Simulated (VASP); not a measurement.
# Sn (I4_1/amd) in VASP: settings compared

Sn is run at these levels: B3LYP+D3(BJ), RPBE+D3(BJ), PBEsol+D4, RPBE+D4; tasks: single point.

Everything below comes from runs of VASP 6.6.1. Logs are shortened: lines on timing, memory, paths and dates and some standing lists are left out, and cuts for length are marked.

## Step 1: The cell of the first run

The structure is tetragonal, space group I4_1/amd (No. 141). Conventional cell: a = 5.880 Å, b = 5.880 Å, c = 3.199 Å, α = 90.00°, β = 90.00°, γ = 90.00°. Within 4.0 Å of Sn (site symmetry -4m2) lie 10 Sn at 3.05 to 3.79 Å.

## Step 2: Single point, B3LYP+D3(BJ)

Input file POSCAR:

```
Sn
1.0
   -2.9401404550      2.9401404550      1.5993019900
    2.9401404550     -2.9401404550      1.5993019900
    2.9401404550      2.9401404550     -1.5993019900
Sn
2
Direct
    0.0000000000      1.0000000000      0.0000000000
    0.7500000000      0.2500000000      0.5000000000
```

Input file INCAR.step1:

```
ALGO = Normal
EDIFF = 1E-5
ENCUT = 400
GGA = PE
GGA_COMPAT = F
ISIF = 2
ISMEAR = 0
KPAR = 4
LASPH = T
LREAL = F
LWAVE = T
NBANDS = 21
NELM = 120
PREC = Accurate
SIGMA = 0.02
```

Input file INCAR.step2:

```
AEXX = 0.2
AGGAC = 0.81
AGGAX = 0.72
ALDAC = 0.19
ALGO = Normal
EDIFF = 1E-6
ENCUT = 400
GGA = B3
GGA_COMPAT = F
ISIF = 2
ISMEAR = 0
ISTART = 1
IVDW = 12
KPAR = 4
LASPH = T
LCHARG = T
LHFCALC = T
LREAL = F
LVHAR = T
LWAVE = F
NBANDS = 21
NELM = 120
PREC = Accurate
PRECFOCK = Normal
SIGMA = 0.02
```

Input file KPOINTS:

```
k-points
0
Gamma
  7 7 7
```

Potentials or basis: VASP PAW PBE potentials, release 64 (Sn_d).

Started as:

```console
$ cat potpaw_PBE.64/Sn_d/POTCAR > POTCAR
$ cp INCAR.step1 INCAR
$ mpirun -np 4 vasp_std > vasp.out
$ cp INCAR.step2 INCAR
$ mpirun -np 4 vasp_std > vasp.out
```

OUTCAR:

```text
AEXX = 0.2
   EDIFF = 1E-6
   ENCUT = 400
   GGA = B3
   ISIF = 2
   ISMEAR = 0
   ISTART = 1
   IVDW = 12
   LASPH = T
   LHFCALC = T
   LREAL = F
   NELM = 120
   PREC = Accurate
   PRECFOCK = Normal
 IVDW          = 12

 ion  position               nearest neighbor table
   1  0.000  0.000  0.000-   2 3.05   2 3.05   2 3.05   2 3.05
   2  0.750  0.250  0.500-   1 3.05   1 3.05   1 3.05   1 3.05

  LATTYP: Found a body centered tetragonal cell.
 ALAT       =     5.8802809100
 C/A-ratio  =     0.5439542819

  Lattice vectors:

 A1 = (  -2.9401404550,   2.9401404550,   1.5993019900)
 A2 = (   2.9401404550,  -2.9401404550,   1.5993019900)
 A3 = (   2.9401404550,   2.9401404550,  -1.5993019900)

Analysis of symmetry for initial positions (statically):
=====================================================================
 Subroutine PRICEL returns:
 Original cell was already a primitive cell.

 Routine SETGRP: Setting up the symmetry group for a
 body centered tetragonal supercell.

 Subroutine GETGRP returns: Found 16 space group operations
 (whereof  8 operations were pure point group operations)
 out of a pool of 16 trial point group operations.

The static configuration has the point symmetry D_2d.
 The point group associated with its full space group is D_4h.

Analysis of symmetry for dynamics (positions and initial velocities):
=====================================================================
 Subroutine PRICEL returns:
 Original cell was already a primitive cell.

 Routine SETGRP: Setting up the symmetry group for a
 body centered tetragonal supercell.

 Subroutine GETGRP returns: Found 16 space group operations
 (whereof  8 operations were pure point group operations)
 out of a pool of 16 trial point group operations.

The dynamic configuration has the point symmetry D_2d.
 The point group associated with its full space group is D_4h.

 Subroutine INISYM returns: Found 16 space group operations
 (whereof  8 operations are pure point group operations),
 and found     1 'primitive' translations

----------------------------------------------------------------------------------------

                                     Primitive cell

  volume of cell :      55.3002

  direct lattice vectors                    reciprocal lattice vectors
    -2.940140455  2.940140455  1.599301990     0.000000000  0.170059903  0.312636390
     2.940140455 -2.940140455  1.599301990     0.170059903  0.000000000  0.312636390
     2.940140455  2.940140455 -1.599301990     0.170059903  0.170059903  0.000000000

  length of vectors
     4.454954393  4.454954393  4.454954393     0.355895887  0.355895887  0.240501021

  position of ions in fractional coordinates (direct lattice)
     0.000000000  0.000000000  0.000000000
     0.750000000  0.250000000  0.500000000

  ion indices of the primitive-cell ions
   primitive index   ion index
                 1           1
                 2           2

----------------------------------------------------------------------------------------

 KPOINTS: k-points

Automatic generation of k-mesh.
 Grid dimensions read from file:
 generate k-points for:    7    7    7

 Generating k-lattice:

  Cartesian coordinates                     Fractional coordinates (reciprocal lattice)
     0.000000000  0.024294272  0.044662341     0.142857143  0.000000000  0.000000000
     0.024294272  0.000000000  0.044662341     0.000000000  0.142857143  0.000000000
     0.024294272  0.024294272  0.000000000     0.000000000  0.000000000  0.142857143

  Length of vectors
     0.050842270  0.050842270  0.034357289

  Shift w.r.t. Gamma in fractional coordinates (k-lattice)
     0.000000000  0.000000000  0.000000000

 Subroutine IBZKPT returns following result:
 ===========================================

 Found     40 irreducible k-points:

 Following reciprocal coordinates:
            Coordinates               Weight
  0.000000  0.000000  0.000000      1.000000
  0.142857  0.000000  0.000000      8.000000
  0.285714 -0.000000  0.000000      8.000000
  0.428571  0.000000  0.000000      8.000000
  0.142857  0.142857  0.000000      8.000000
  0.285714  0.142857 -0.000000     16.000000
[... 16 lines left out ...]
 -0.142857  0.285714  0.142857      8.000000
 -0.428571  0.428571  0.142857      8.000000
 [... further k-points ...]
   k-points           NKPTS =     40   k-points in BZ     NKDIM =    343   number of bands    NBANDS=     21
   number of dos      NEDOS =    301   number of ions     NIONS =      2
   total plane-waves  NPLWV =  27000
   dimension x,y,z NGX =    30 NGY =   30 NGZ =   30
   dimension x,y,z NGXF=    60 NGYF=   60 NGZF=   60
   ions per type =               2
   NGX,Y,Z   is equivalent  to a cutoff of  11.20, 11.20, 11.20 a.u.
   NGXF,Y,Z  is equivalent  to a cutoff of  22.39, 22.39, 22.39 a.u.
 SYSTEM =  unknown system
   PREC   = accura    normal or accurate (medium, high low for compatibility)
   ISTART =      1    job   : 0-new  1-cont  2-samecut
   ICHARG =      0    charge: 1-file 2-atom 10-const
   ISPIN  =      1    spin polarized calculation?
   LNONCOLLINEAR =      F non collinear calculations
   LSORBIT =      F    spin-orbit coupling
   LASPH  =      T    aspherical Exc in radial PAW
   ENCUT  =  400.0 eV  29.40 Ry    5.42 a.u.   7.26  7.26  7.26*2*pi/ulx,y,z
   NELM   =    120;   NELMIN=  2; NELMDL=  0     # of ELM steps
   EDIFF  = 0.1E-05   stopping-criterion for ELM
   LREAL  =      F    real-space projection
   EDIFFG = 0.1E-04   stopping-criterion for IOM
   NSW    =      0    number of steps for IOM
   IBRION =     -1    ionic relax: 0-MD 1-quasi-New 2-CG
   NFREE  =      0    steps in history (QN), initial steepest desc. (CG)
   ISIF   =      2    stress and relaxation
   ISYM   =      3    0-nonsym 1-usesym 2-fastsym
   POTIM  = 0.5000    time-step for ionic-motion
   TEBEG  =    0.0;   TEEND  =   0.0 temperature during run
   PSTRESS=    0.0 pullay stress
   NELECT =      28.0000    total number of electrons
   NUPDOWN=      -1.0000    fix difference up-down
   EMIN   =  10.00;   EMAX   =-10.00  energy-range for DOS
   EFERMI =   0.00;   METHOD = LEGACY
   ISMEAR =     0;   SIGMA  =   0.02  broadening in eV -4-tet -1-fermi 0-gaus
   EFERMI_NEDOS =   21; number of points for ismear=-14 and -15
   IALGO  =     38    algorithm
   IMIX   =      1    mixing-type and parameters
     AMIX     =   0.40;   BMIX     =  1.00
     AMIX_MAG =   1.60;   BMIX_MAG =  1.00
  volume/ion in A,a.u.               =      27.65       186.59
  Fermi-wavevector in a.u.,A,eV,Ry     =   1.304824  2.465760 23.164816  1.702566
  Thomas-Fermi vector in A             =   2.435734
   LORBIT       =      0    0 simple, 1 ext, 2 COOP (PROOUT), +10 PAW based schemes
   GGA     = B3    functional components
   LHFCALC =     T    Hartree Fock is set to
   PRECFOCK=normal    Normal, Fast or Accurate (Low or Medium for compatibility)
   ENCUT4O =  -1.0   cutoff for four orbital integrals eV
   NKREDX  =     1    reduce k-point grid by
   NKREDY  =     1    reduce k-point grid by
   NKREDZ  =     1    reduce k-point grid by
   AEXX    =    0.2000 exact exchange contribution
   HFSCREEN=    0.0000 screening length (either q_TF or 0.3 A-1)
   HFSCREENC=   0.0000 screening length for correlation (either q_TF or 0.3 A-1)
   ENCUTFOCK=  -1.0 apply spherical cutoff to Coloumb kernel
   IVDW    =    12    specifies the selected vdW correction
   LEPSILON=     F    determine dielectric tensor
   LRPA    =     F    only Hartree local field effects (RPA)
 non-spin polarized calculation
 Gauss-broadening in eV      SIGMA  =   0.02
  energy-cutoff  :      400.00
  volume of cell :       55.30
 maximum number of plane-waves:      1029
 NGX is ok and might be reduce to    30

 number of electron      27.9999992 magnetization

 Free energy of the ion-electron system (eV)
  ---------------------------------------------------
  ext. energy  EPLUGINS =         0.00000000
  ---------------------------------------------------
  free energy    TOTEN  =        -7.85238356 eV

  energy without entropy =       -7.85224385  energy(sigma->0) =       -7.85231371

 E-fermi :   7.9891     XC(G=0):  -8.0905

 val. band max:        7.7085988098   @ k =   0.1429   0.1429   0.0000
 cond. band min:       7.9894176008   @ k =  -0.2857   0.2857   0.0000
 fundamental gap:      0.2808187911
 Fermi energy:         7.9891420466

 k-point     1 :       0.0000    0.0000    0.0000
  band No.  band energies     occupation
      1     -15.8803      2.00000
      2     -15.7978      2.00000
      3     -15.7491      2.00000
      4     -15.7445      2.00000
      5     -15.5911      2.00000
      6     -15.5911      2.00000
[... 13 lines left out ...]
     20      18.7075      0.00000
     21      19.4289      0.00000

 k-point     2 :       0.1429    0.0000    0.0000
  band No.  band energies     occupation
      1     -15.8677      2.00000
      2     -15.7601      2.00000
      3     -15.7353      2.00000
      4     -15.7021      2.00000
      5     -15.6165      2.00000
      6     -15.6077      2.00000
[... 13 lines left out ...]
     20      17.4088      0.00000
     21      17.6214      0.00000

 k-point     3 :       0.2857   -0.0000    0.0000
  band No.  band energies     occupation
      1     -15.8365      2.00000
      2     -15.7069      2.00000
      3     -15.7026      2.00000
      4     -15.6753      2.00000
      5     -15.6553      2.00000
      6     -15.6150      2.00000
[... 13 lines left out ...]
     20      15.8184      0.00000
     21      17.8176      0.00000
[... 457 lines left out ...]
 k-point    23 :      -0.1429    0.2857    0.1429
  band No.  band energies     occupation
      1     -15.8156      2.00000
      2     -15.7637      2.00000
      3     -15.7444      2.00000
      4     -15.6921      2.00000
      5     -15.6114      2.00000
      6     -15.5975      2.00000
[... 13 lines left out ...]
     20      18.2993      0.00000
     21      19.6555      0.00000

 k-point    24 :      -0.4286    0.4286    0.1429
  band No.  band energies     occupation
      1     -15.8078      2.00000
      2     -15.7979      2.00000
      3     -15.7350      2.00000
      4     -15.6694      2.00000
      5     -15.6404      2.00000
      6     -15.5951      2.00000
[... 13 lines left out ...]
     20      19.0401      0.00000
     21      19.1586      0.00000

 [... further k-points ...]

------------------------ aborting loop because EDIFF is reached ----------------------------------------

 Edisp (eV)   -1.59001

 E8    (eV) :    -1.1451

  FORCE on cell =-STRESS in cart. coord.  units (eV):
  Direction    XX          YY          ZZ          XY          YZ          ZX
  --------------------------------------------------------------------------------------
  -------------------------------------------------------------------------------------
  Total      -0.55880    -0.55880    -0.38485     0.00000     0.00000    -0.00000
  in kB     -16.18989   -16.18989   -11.15004     0.00000     0.00000    -0.00000
  external pressure =      -14.51 kB  Pullay stress =        0.00 kB

 VOLUME and BASIS-vectors are now :
 -----------------------------------------------------------------------------
  energy-cutoff  :      400.00
  volume of cell :       55.30
      direct lattice vectors                 reciprocal lattice vectors
    -2.940140455  2.940140455  1.599301990     0.000000000  0.170059903  0.312636390
     2.940140455 -2.940140455  1.599301990     0.170059903  0.000000000  0.312636390
     2.940140455  2.940140455 -1.599301990     0.170059903  0.170059903  0.000000000

 POSITION                                       TOTAL-FORCE (eV/Angst)
 -----------------------------------------------------------------------------------
      0.00000      0.00000      0.00000        -0.000000     -0.000000      0.000000
      0.00000      2.94014      0.79965         0.000000      0.000000      0.000000
 -----------------------------------------------------------------------------------
    total drift:                                0.000000     -0.000000      0.000000

  FREE ENERGIE OF THE ION-ELECTRON SYSTEM (eV)
  ---------------------------------------------------
  free  energy   TOTEN  =        -9.4423958091 eV

  energy  without entropy=       -9.4422560956  energy(sigma->0) =       -9.44232595
```

It took 72 min on 4 MPI ranks of Intel Xeon Platinum 8488C (Sapphire Rapids), shared host; peak memory 0.21 GiB.

What came out:

```
Free energy                : -9.4424 eV
Pressure                   : -1.5 GPa
Band gap on the k mesh     : zero (bands 14 and 15 overlap by 4.15 eV)
Dispersion energy per atom : -0.795 eV
```

Stress tensor (GPa, compression positive):
```
-1.62  0.00  0.00
 0.00 -1.62  0.00
 0.00  0.00 -1.12
```

Caveat: three body term missing; the PAW data sets were made with another functional, which shifts forces and pressure a little; spin-orbit coupling is left out, which moves the levels of the heavy elements.

## Step 3: Single point, RPBE+D3(BJ)

This run uses another cell than the first one, of 21.90 Å³/atom.

Input file INCAR:

```
PREC = Accurate ; ENCUT = 520
EDIFF = 1E-7 ; ISMEAR = -1
SIGMA = 0.05 ; LREAL = F
LASPH = T ; NELM = 100
ALGO = Normal ; ISIF = 2
LWAVE = F ; LCHARG = F
GGA = RP ; IVDW = 12
NBANDS = 21
```

Input file KPOINTS:

```
regular mesh
0
Gamma
  9 9 9
```

Input file POSCAR:

```
Sn
1.0
   -2.7391457547      2.7391457547      1.4593321576
    2.7391457547     -2.7391457547      1.4593321576
    2.7391457547      2.7391457547     -1.4593321576
Sn
2
Direct
    0.0000000000      0.0000000000      0.0000000000
    0.7500000000      0.2500000000      0.5000000000
```

Potentials or basis: VASP PAW PBE potentials, release 64 (Sn_d).

Started as:

```console
$ cat potpaw_PBE.64/Sn_d/POTCAR > POTCAR
$ mpirun -np 1 vasp_std > vasp.out
```

It took 22 s on 1 thread of Intel Xeon 6975P-C (Granite Rapids), shared host; peak memory 0.2 GiB.

The run converged. Its results:

* Free energy: -11.3828 eV
* Pressure: -0.1 GPa
* Band gap on the k mesh: zero (bands 14 and 15 overlap by 5.18 eV)
* Dispersion energy per atom: -2.697 eV

Levels at points of the mesh, in eV from the Fermi level:
```
           k point  band 10  band 11  band 12  band 13  band 14  band 15  band 16  band 17  band 18  band 19
(0.00, 0.00, 0.00)   -21.34   -12.97    -3.21    -2.78    -2.78     2.43     7.06     7.06     8.85     8.97
```

Caveat: the dispersion term is far too large for a dense solid, which distorts pressure and volume; the PAW data sets were made with another functional, which shifts forces and pressure a little; spin-orbit coupling is left out, which moves the levels of the heavy elements.

## Step 4: Single point, PBEsol+D4

This run uses another cell than the first one, of 26.20 Å³/atom.

Input file INCAR:

```
PREC     = Accurate       # precision mode
ENCUT    = 520            # plane-wave cutoff, eV
EDIFF    = 1E-7           # SCF threshold, eV
ISMEAR   = -1             # smearing method
SIGMA    = 0.05           # smearing width, eV
LREAL    = False          # projectors in reciprocal space
LASPH    = True           # aspherical terms in the spheres
NELM     = 100            # most SCF steps
ALGO     = Normal         # electronic algorithm
ISIF     = 2              # what is computed and relaxed
LWAVE    = False          # write WAVECAR
LCHARG   = False          # write CHGCAR
GGA      = PS             # functional
IVDW     = 13             # dispersion correction
NBANDS   = 21             # bands
```

KPOINTS is that of step 3.

Input file POSCAR:

```
Sn
1.0
   -2.8952689062      2.8952689062      1.5627133000
    2.8952689062     -2.8952689062      1.5627133000
    2.8952689062      2.8952689062     -1.5627133000
Sn
2
Direct
    0.0000000000      0.0000000000      0.0000000000
    0.7500000000      0.2500000000      0.5000000000
```

Started as:

```console
$ cat potpaw_PBE.64/Sn_d/POTCAR > POTCAR
$ mpirun -np 1 vasp_std > vasp.out
```

Run time: 36 s. Hardware: 1 thread of Intel Xeon 6975P-C (Granite Rapids), shared host; peak memory 0.24 GiB.

Results (log left out):

| Property | Result |
| --- | --- |
| Free energy | -9.0182 eV |
| Pressure | -0.1 GPa |
| Band gap on the k mesh | zero (bands 14 and 15 overlap by 4.17 eV) |
| Dispersion energy per atom | -0.254 eV |

Levels at points of the mesh, in eV from the Fermi level:
| k point | band 10 | band 11 | band 12 | band 13 | band 14 | band 15 | band 16 | band 17 | band 18 | band 19 |
| --- | --- | --- | --- | --- | --- | --- | --- | --- | --- | --- |
| (0.00, 0.00, 0.00) | -21.07 | -11.44 | -3.67 | -2.13 | -2.13 | 2.85 | 6.29 | 6.29 | 7.21 | 7.31 |

Caveat: the PAW data sets were made with another functional, which shifts forces and pressure a little; spin-orbit coupling is left out, which moves the levels of the heavy elements.

(Part 1 of 2 ends here.)

The gap in the log of VASP goes by the Fermi energy; the results here count the filled bands.